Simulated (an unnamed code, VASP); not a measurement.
## Two plane-wave programs on BaCu3

```
Ba Cu
1.0
     4.20354    0.00000    0.00000
     0.00000    4.20354    0.00000
     0.00000    0.00000    4.20354
Ba Cu
1 3
Direct
  0.00000 0.00000 0.00000
  0.00000 0.50000 0.50000
  0.50000 0.00000 0.50000
  0.50000 0.50000 0.00000
```

Alike in both runs: task relaxation of cell and atoms; functional PBE; k mesh 4 × 4 × 4; occupations gaussian, width 0.1 eV; no spin polarisation.

|  | VASP | unnamed code |
| --- | --- | --- |
| version | VASP 6.6.1 | unnamed code |
| potentials or method | VASP PAW PBE potentials, release 64 (Ba_sv, Cu_sv_GW), cutoff 820 eV | scalar-relativistic, plane waves, PAW |
| valence electrons in the cell | 67 | 67 |

```tsv
	VASP	unnamed code	unnamed code less VASP
gap on the k mesh at the Fermi level, each at its own relaxed structure (eV)	none	none	-
relaxed volume (Å³/atom)	21.69	22.00	+0.309
relaxed length of the cell vector where the two differ most in proportion (Å)	4.427	4.448	+0.0209
```

A gap of «none» marks a metal or a gap that the smearing closes.

The k mesh is coarse, so the values compare programs but aren't converged. Spin-orbit coupling is off throughout. Noted on VASP's run: the volume moved by over 15 %.

Run times:

- unnamed code: 19 s of wall time on 1 thread of an Arm Neoverse N1, started by `dft run input.yaml --threads 1 --pin off --max-ram 2560MiB --backend cpu --events-out ev --progress --plain --runs-dir out`.

Each run was timed once on a shared host, so it is rough. The unnamed code's time covers its whole relaxation, of 4 steps. The unnamed code was a development build.
